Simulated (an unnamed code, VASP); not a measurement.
## One calculation of Cs2SnI6, two programs

```
CELL_PARAMETERS angstrom
0.00000 5.81500 5.81500
5.81500 0.00000 5.81500
5.81500 5.81500 0.00000
ATOMIC_POSITIONS crystal
Cs 0.25000 0.25000 0.25000
Cs 0.75000 0.75000 0.75000
Sn 0.00000 0.00000 0.00000
I 0.75125 0.24875 0.24875
I 0.24875 0.75125 0.24875
I 0.24875 0.75125 0.75125
I 0.75125 0.24875 0.75125
I 0.24875 0.24875 0.75125
I 0.75125 0.75125 0.24875
```

Alike in both runs: task electric field gradients; functional LDA; k mesh 5 × 5 × 5; occupations fermi-dirac, width 0.02 eV; no spin polarisation.

```csv
,VASP,unnamed code
version,VASP 6.6.1,unnamed code
potentials or method,"VASP PAW LDA potentials, release 64 (Cs_sv, Sn_d, I)","plane-wave PAW, scalar-relativistic"
plane-wave cutoff (eV),400,420
valence electrons in the cell,74,134
```

|  | VASP | unnamed code | unnamed code less VASP |
| --- | --- | --- | --- |
| pressure (GPa) | -1.4 | -1.5 | -0.02 |
| rms of the force components (eV/Å) | 0.077 | 0.079 | +0.0024 |
| size of Vzz on the site where it differs most (V/Å²) | 563.2 | 575.4 | +12.12 |

LDA's correlation is that of Perdew and Zunger in VASP and of Perdew and Wang (1992) in the unnamed code. Atom by atom the forces differ by 0.002 eV/Å (rms over components). VASP's potentials hold 74 valence electrons a cell and the unnamed code's 134, so a difference there can come from the potentials and not from the codes.

Spin-orbit coupling is off throughout.

Run times:

- unnamed code: 8.5 s of wall time on 4 threads of an Arm Neoverse V1, started by `dft run input.yaml --threads 4 --pin off --max-ram 8192MiB --backend cpu --events-out ev --progress --plain --runs-dir out`.

Each time is that of a single run on a shared host, so it is rough. A time includes anything else that the run computed. The unnamed code was a development build.
